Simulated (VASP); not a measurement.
A run of VASP 6.6.1:

INCAR

```
SYSTEM = TlS
PREC = Accurate ; ENCUT = 500
EDIFF = 1E-6 ; ISMEAR = -1
SIGMA = 0.05 ; LREAL = .False.
LASPH = .True. ; NELM = 120
ALGO = Normal ; ISIF = 2
LWAVE = .False. ; LCHARG = .False.
GGA = CA ; NBANDS = 27
GGA_COMPAT = .False.
```

Contents of KPOINTS:

```
regular mesh
0
Gamma
  4 4 4
  0 0 0
```

POSCAR

```
TlS
1.0
    7.6604050000      0.0000000000      0.0000000000
    6.6146798972      3.8636530152      0.0000000000
    6.6146798972      1.7903100481      3.4238289317
Tl S
2 2
Direct
    0.0000000000      0.0000000000      0.0000000000
    0.5000000000      0.5000000000      0.5000000000
    0.7351030000      0.7351030000      0.7351030000
    0.2648970000      0.2648970000      0.2648970000
```

Potentials or basis: VASP PAW LDA potentials, release 64 (Tl_d, S).

Launch:

```sh
$ cat potpaw_LDA.64/Tl_d/POTCAR potpaw_LDA.64/S/POTCAR > POTCAR
$ mpirun -np 1 vasp_std > vasp.out
```

Hardware: 1 thread of Intel Xeon 8481C, on a shared host.

Problem. How long does it take, and how much memory?

Solution. Run time: 97 s on 1 thread of Intel Xeon 8481C, on a shared host, peak memory 0.32 GiB. Counts: scf iterations 13, k points 13.
